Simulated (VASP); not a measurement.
# ZrSi11O24 in VASP: single point with r2SCAN

Aim: the single point of ZrSi11O24 with r2SCAN.

All numbers are computed with VASP 6.6.1; they aren't measurements. Logs are shortened: lines on timing, memory, paths and dates and some standing lists are left out, and cuts for length are marked.

## (1) The cell of the first run

The cell holds a repeated cell, 72 atoms: a = 8.389 Å, b = 8.389 Å, c = 8.036 Å, α = 90.00°, β = 90.00°, γ = 90.00°.

## (2) Single point, r2SCAN

Contents of POSCAR:

```
ZrSi11O24
1.0
    8.3886930000      0.0000000000      0.0000000000
    0.0000000000      8.3886930000      0.0000000000
    0.0000000000      0.0000000000      8.0356430000
Si Zr O
22 2 48
Direct
    0.9998860000      0.9996690000      0.9981670000
    0.0005920000      0.9986560000      0.3334790000
    0.9998760000      0.9996540000      0.6688020000
    0.9969930000      0.5028010000      0.9921820000
    0.9969810000      0.5027750000      0.6747730000
    0.4998880000      0.9996680000      0.9981660000
    0.5005920000      0.9986590000      0.3334800000
    0.4998770000      0.9996570000      0.6688000000
    0.4969970000      0.5028060000      0.9921860000
    0.4969820000      0.5027780000      0.6747730000
    0.2484520000      0.2404560000      0.1597400000
    0.2484250000      0.2404210000      0.5072250000
    0.2505100000      0.2499450000      0.8334900000
    0.2547700000      0.7568990000      0.1625370000
    0.2547480000      0.7568850000      0.5044170000
    0.2458060000      0.7522890000      0.8334720000
    0.7484540000      0.2404590000      0.1597380000
    0.7484290000      0.2404210000      0.5072250000
    0.7505050000      0.2499430000      0.8334900000
    0.7547670000      0.7568900000      0.1625370000
    0.7547440000      0.7568770000      0.5044130000
    0.7458110000      0.7522900000      0.8334700000
    0.0178710000      0.4846810000      0.3334910000
    0.5178620000      0.4846640000      0.3334940000
    0.1555620000      0.1446910000      0.9954400000
    0.1428800000      0.1522220000      0.3334710000
    0.1555740000      0.1446820000      0.6715220000
    0.1499240000      0.6579850000      0.9987180000
    0.1683180000      0.6678250000      0.3334650000
    0.1499000000      0.6580170000      0.6681950000
    0.6555640000      0.1446900000      0.9954430000
    0.6428630000      0.1522450000      0.3334690000
    0.6555770000      0.1446810000      0.6715190000
    0.6499240000      0.6579860000      0.9987140000
    0.6683150000      0.6678140000      0.3334630000
    0.6499020000      0.6580160000      0.6681950000
    0.3482400000      0.3431040000      0.9969940000
    0.3201040000      0.3424400000      0.3334960000
    0.3482390000      0.3430940000      0.6700030000
    0.3454780000      0.8531780000      0.9969390000
    0.3541710000      0.8524870000      0.3334890000
    0.3455090000      0.8531690000      0.6700330000
    0.8482320000      0.3431070000      0.9969940000
    0.8201310000      0.3424280000      0.3334960000
    0.8482300000      0.3430950000      0.6700020000
    0.8454770000      0.8531720000      0.9969400000
    0.8541750000      0.8524740000      0.3334870000
    0.8455030000      0.8531670000      0.6700320000
    0.1016170000      0.3903330000      0.1322330000
    0.1015480000      0.3902360000      0.5347340000
    0.0964400000      0.4055820000      0.8334710000
    0.0982940000      0.9050760000      0.1654750000
    0.0982940000      0.9050750000      0.5014840000
    0.0943690000      0.9011580000      0.8334890000
    0.6016180000      0.3903310000      0.1322410000
    0.6015490000      0.3902310000      0.5347260000
    0.5964460000      0.4055870000      0.8334720000
    0.5982960000      0.9050730000      0.1654800000
    0.5982990000      0.9050760000      0.5014790000
    0.5943690000      0.9011550000      0.8334880000
    0.4023960000      0.0975690000      0.1662550000
    0.4023920000      0.0975580000      0.5007070000
    0.4052870000      0.0982670000      0.8334850000
    0.3980820000      0.6035380000      0.1491970000
    0.3979800000      0.6034620000      0.5177730000
    0.3985900000      0.5991420000      0.8334730000
    0.9023920000      0.0975660000      0.1662580000
    0.9023920000      0.0975550000      0.5007040000
    0.9052860000      0.0982690000      0.8334860000
    0.8980740000      0.6035240000      0.1491930000
    0.8979810000      0.6034560000      0.5177710000
    0.8985840000      0.5991340000      0.8334720000
```

Contents of INCAR.step1:

```
PREC = Accurate ; ENCUT = 520
ISMEAR = -1 ; SIGMA = 0.05
LREAL = Auto ; LASPH = True
NELM = 100 ; NBANDS = 242
ISYM = 0 ; GGA = PE
ALGO = Normal ; EDIFF = 1E-4
LWAVE = True ; LCHARG = False
```

Contents of INCAR.step2:

```
PREC = Accurate ; ENCUT = 520
EDIFF = 1E-7 ; ISMEAR = -1
SIGMA = 0.05 ; LREAL = Auto
LASPH = True ; NELM = 100
ALGO = Normal ; ISIF = 2
LWAVE = False ; LCHARG = False
METAGGA = R2SCAN ; LMIXTAU = True
NBANDS = 242 ; ISYM = 0
ISTART = 1
```

Contents of KPOINTS:

```
Automatic mesh
0
Gamma
  1 1 1
  0.25 0.25 0.25
```

Potentials or basis: VASP PAW PBE potentials, release 64 (Si, Zr_sv, O).

The run is started by

```console
> cat potpaw_PBE.64/Si/POTCAR potpaw_PBE.64/Zr_sv/POTCAR potpaw_PBE.64/O/POTCAR > POTCAR
> cp INCAR.step1 INCAR
> mpirun -np 1 vasp_std > vasp.out
> cp INCAR.step2 INCAR
> mpirun -np 1 vasp_std > vasp.out
```

OUTCAR:

```text
PREC = Accurate
   ENCUT = 520
   EDIFF = 1E-7
   ISMEAR = -1
   LREAL = Auto
   LASPH = True
   NELM = 100
   ISIF = 2
   METAGGA = R2SCAN
   ISYM = 0
   ISTART = 1

 ion  position               nearest neighbor table
   1  1.000  1.000  0.998-  54 1.75  69 1.75  52 1.77  67 1.78  25 1.78  46 1.79   3 2.65   2 2.69

   2  0.001  0.999  0.333-  47 1.74  26 1.76  52 1.76  53 1.76  68 1.78  67 1.78   1 2.69   3 2.69

   3  1.000  1.000  0.669-  54 1.75  69 1.75  53 1.77  68 1.78  27 1.79  48 1.79   1 2.65   2 2.69
[... 33 lines left out ...]
  20  0.755  0.757  0.163-  35 1.72  46 1.73  70 1.76  34 1.79  47 1.80  58 1.81  22 2.65  21 2.75
                            24 3.32  23 3.46
  21  0.755  0.757  0.504-  35 1.72  48 1.73  71 1.76  36 1.79  47 1.80  59 1.81  22 2.65  20 2.75
                            24 3.32  23 3.46
  22  0.746  0.752  0.833-  34 1.74  36 1.74  48 1.77  46 1.77  60 1.78  72 1.81  21 2.65  20 2.65

  23  0.018  0.485  0.333-  49 1.93  50 1.93  29 1.99  44 2.04  70 2.05  71 2.05   5 2.75   4 2.75
                            38 2.80  12 3.14  11 3.14  15 3.32  14 3.32  17 3.35  18 3.36  21 3.46
  24  0.518  0.485  0.333-  56 1.93  55 1.93  35 1.99  38 2.04  64 2.05  65 2.05  10 2.75   9 2.75
                            44 2.80  18 3.14  17 3.14  21 3.32  20 3.32  11 3.35  12 3.35  15 3.46
  25  0.156  0.145  0.995-  11 1.73  13 1.76   1 1.78
  26  0.143  0.152  0.333-   2 1.76  12 1.81  11 1.81
  27  0.156  0.145  0.672-  12 1.73  13 1.76   3 1.79
  28  0.150  0.658  0.999-  16 1.74  14 1.79   4 1.83
  29  0.168  0.668  0.333-  14 1.72  15 1.72  23 1.99
  30  0.150  0.658  0.668-  16 1.74  15 1.79   5 1.83
  31  0.656  0.145  0.995-  17 1.73  19 1.76   6 1.78
  32  0.643  0.152  0.333-   7 1.76  18 1.81  17 1.81
  33  0.656  0.145  0.672-  18 1.73  19 1.76   8 1.79
  34  0.650  0.658  0.999-  22 1.74  20 1.79   9 1.83
  35  0.668  0.668  0.333-  20 1.72  21 1.72  24 1.99
  36  0.650  0.658  0.668-  22 1.74  21 1.79  10 1.83
  37  0.348  0.343  0.997-  13 1.73  11 1.78   9 1.83
  38  0.320  0.342  0.333-  11 1.74  12 1.74  24 2.04  23 2.80
  39  0.348  0.343  0.670-  13 1.73  12 1.78  10 1.83
  40  0.345  0.853  0.997-  14 1.73  16 1.77   6 1.79
  41  0.354  0.852  0.333-   7 1.74  15 1.80  14 1.80
  42  0.346  0.853  0.670-  15 1.73  16 1.77   8 1.79
  43  0.848  0.343  0.997-  19 1.73  17 1.78   4 1.83
  44  0.820  0.342  0.333-  17 1.74  18 1.74  23 2.04  24 2.80
  45  0.848  0.343  0.670-  19 1.73  18 1.78   5 1.83
  46  0.845  0.853  0.997-  20 1.73  22 1.77   1 1.79
  47  0.854  0.852  0.333-   2 1.74  21 1.80  20 1.80
  48  0.846  0.853  0.670-  21 1.73  22 1.77   3 1.79
  49  0.102  0.390  0.132-   4 1.71  11 1.77  23 1.93
  50  0.102  0.390  0.535-   5 1.71  12 1.77  23 1.93
[... 20 lines left out ...]
  71  0.898  0.603  0.518-   5 1.73  21 1.76  23 2.05
  72  0.899  0.599  0.833-   5 1.72   4 1.72  22 1.81

[... 224 lines left out ...]
   POTIM  = 0.5000    time-step for ionic-motion
   TEBEG  =    0.0;   TEEND  =   0.0 temperature during run
   PSTRESS=    0.0 pullay stress
   NELECT =     400.0000    total number of electrons
   NUPDOWN=      -1.0000    fix difference up-down
   EMIN   =  10.00;   EMAX   =-10.00  energy-range for DOS
   EFERMI =   0.00;   METHOD = LEGACY
   ISMEAR =    -1;   SIGMA  =   0.05  broadening in eV -4-tet -1-fermi 0-gaus
   EFERMI_NEDOS =   21; number of points for ismear=-14 and -15
   IALGO  =     38    algorithm
   IMIX   =      4    mixing-type and parameters
     AMIX     =   0.40;   BMIX     =  1.00
     AMIX_MAG =   1.60;   BMIX_MAG =  1.00
  volume/ion in A,a.u.               =       7.85        53.00
  Fermi-wavevector in a.u.,A,eV,Ry     =   1.458675  2.756495 28.949545  2.127732
  Thomas-Fermi vector in A             =   2.575331
   LORBIT       =      0    0 simple, 1 ext, 2 COOP (PROOUT), +10 PAW based schemes
   METAGGA = R2SCAN    functional components
   LHFCALC =     F    Hartree Fock is set to
   AEXX    =    0.0000 exact exchange contribution
   IVDW    =     0    specifies the selected vdW correction
   LEPSILON=     F    determine dielectric tensor
   LRPA    =     F    only Hartree local field effects (RPA)
 non-spin polarized calculation
  energy-cutoff  :      520.00
  volume of cell :      565.47
 maximum number of plane-waves:     15222
 NGX is ok and might be reduce to    64
   NGX = 31   NGY = 31   NGZ = 29

 number of electron     399.9999933 magnetization

 Free energy of the ion-electron system (eV)
  ---------------------------------------------------
  ext. energy  EPLUGINS =         0.00000000
  ---------------------------------------------------
  free energy    TOTEN  =      -731.82647831 eV

  energy without entropy =     -731.82647831  energy(sigma->0) =     -731.82647831

 E-fermi :   9.2004     XC(G=0): -12.9610

 val. band max:        7.8203334690   @ k =  -0.2500  -0.2500   0.2500
 cond. band min:      12.7976499198   @ k =  -0.2500  -0.2500   0.2500
 fundamental gap:      4.9773164509
 Fermi energy:         9.2004476335

 k-point     1 :       0.2500    0.2500    0.2500
  band No.  band energies     occupation
      1     -41.1877      2.00000
      2     -41.1863      2.00000
      3     -19.6189      2.00000
      4     -19.6039      2.00000
      5     -19.0887      2.00000
      6     -19.0850      2.00000
[... 849 lines left out ...]
    211      16.5905      0.00000
    212      16.6348      0.00000
 [bands above 212 left out]

------------------------ aborting loop because EDIFF is reached ----------------------------------------

  FORCE on cell =-STRESS in cart. coord.  units (eV):
  Direction    XX          YY          ZZ          XY          YZ          ZX
  --------------------------------------------------------------------------------------
  -------------------------------------------------------------------------------------
  Total       40.1408298     37.4350867     71.9157833     15.0887443     -0.0261327     -0.0237202
  in kB      113.7333135    106.0669767    203.7631106     42.7518040     -0.0740433     -0.0672079
  external PRESSURE =     141.1878003 kB  Pullay stress =       0.0000000 kB

 VOLUME and BASIS-vectors are now :
 -----------------------------------------------------------------------------
  energy-cutoff  :      520.00
  volume of cell :      565.47
      direct lattice vectors                 reciprocal lattice vectors
     8.388693000  0.000000000  0.000000000     0.119208082  0.000000000  0.000000000
     0.000000000  8.388693000  0.000000000     0.000000000  0.119208082  0.000000000
     0.000000000  0.000000000  8.035643000     0.000000000  0.000000000  0.124445548

 POSITION                                       TOTAL-FORCE (eV/Angst)
 -----------------------------------------------------------------------------------
      8.38774      8.38592      8.02091         0.012501      0.001370     -0.040381
      0.00497      8.37742      2.67972        -0.001624     -0.009121      0.000421
      8.38765      8.38579      5.37425         0.015042      0.004623      0.039041
      8.36347      4.21784      7.97282         0.009898     -0.028502     -0.012811
      8.36337      4.21763      5.42223         0.005943     -0.028715      0.013762
      4.19341      8.38591      8.02091         0.012826      0.001232     -0.040165
[... 64 lines left out ...]
      7.53289      5.06221      4.16062        -0.060790      0.079093      0.171701
      7.53795      5.02595      6.69748         0.055838     -0.048905     -0.000288
 -----------------------------------------------------------------------------------
    total drift:                                0.025890      0.037736      0.003538

  FREE ENERGIE OF THE ION-ELECTRON SYSTEM (eV)
  ---------------------------------------------------
  free  energy   TOTEN  =      -731.8264783104 eV

  energy  without entropy=     -731.8264783104  energy(sigma->0) =     -731.82647831
```

Wall time 2.1 h (1 thread of Intel Xeon 8259CL, shared host); peak memory 0.83 GiB.

What came out:

```yaml
Free_energy: -731.8265 eV
Pressure: 14.1 GPa
Largest_force: 0.251 eV/Å
Band_gap_on_the_k_mesh: 4.98 eV
```

Forces in eV/Å, atoms in the order of the input:
```
Si   0.013  0.001 -0.040
Si  -0.002 -0.009  0.000
Si   0.015  0.005  0.039
Si   0.010 -0.029 -0.013
Si   0.006 -0.029  0.014
Si   0.013  0.001 -0.040
Si  -0.001 -0.009  0.000
Si   0.016  0.004  0.040
Si   0.010 -0.028 -0.013
Si   0.007 -0.029  0.014
Si  -0.007  0.026 -0.052
Si  -0.002  0.030  0.054
Si   0.014 -0.016 -0.001
Si  -0.003 -0.032  0.009
Si  -0.001 -0.029 -0.010
Si  -0.009  0.016  0.001
Si  -0.006  0.026 -0.051
Si  -0.001  0.031  0.053
Si   0.015 -0.015 -0.001
Si  -0.003 -0.032  0.009
Si   0.000 -0.029 -0.010
Si  -0.010  0.016  0.001
Zr  -0.069  0.072 -0.001
Zr  -0.069  0.075 -0.001
O    0.017  0.047  0.031
O    0.030 -0.019  0.001
O    0.014  0.041 -0.028
O    0.047  0.031 -0.029
O    0.177  0.178  0.002
O    0.045  0.025  0.034
O    0.017  0.047  0.030
O    0.031 -0.020  0.001
O    0.013  0.041 -0.028
O    0.047  0.030 -0.029
O    0.177  0.178  0.003
O    0.044  0.024  0.033
O   -0.049 -0.031 -0.032
O   -0.119 -0.214 -0.001
O   -0.055 -0.034  0.028
O   -0.015 -0.034  0.034
O    0.005  0.015  0.000
O   -0.021 -0.039 -0.039
O   -0.048 -0.032 -0.033
O   -0.120 -0.214 -0.001
O   -0.053 -0.034  0.028
O   -0.014 -0.033  0.034
O    0.005  0.015  0.000
O   -0.020 -0.038 -0.039
O    0.066 -0.072 -0.097
O    0.070 -0.064  0.100
O   -0.045  0.041  0.001
O   -0.031  0.030  0.009
O   -0.030  0.031 -0.009
O   -0.013  0.024 -0.003
O    0.066 -0.071 -0.099
O    0.070 -0.062  0.102
O   -0.046  0.041  0.001
O   -0.031  0.031  0.009
O   -0.030  0.032 -0.009
O   -0.013  0.025 -0.003
O   -0.008 -0.010  0.006
O   -0.009 -0.010 -0.005
O    0.030 -0.050  0.001
O   -0.070  0.075 -0.173
O   -0.060  0.078  0.171
O    0.055 -0.050  0.000
O   -0.008 -0.010  0.006
O   -0.009 -0.010 -0.005
O    0.030 -0.051  0.001
O   -0.070  0.076 -0.172
O   -0.061  0.079  0.172
O    0.056 -0.049  0.000
```

Caveat: the PAW data sets were made with another functional, which shifts forces and pressure a little.
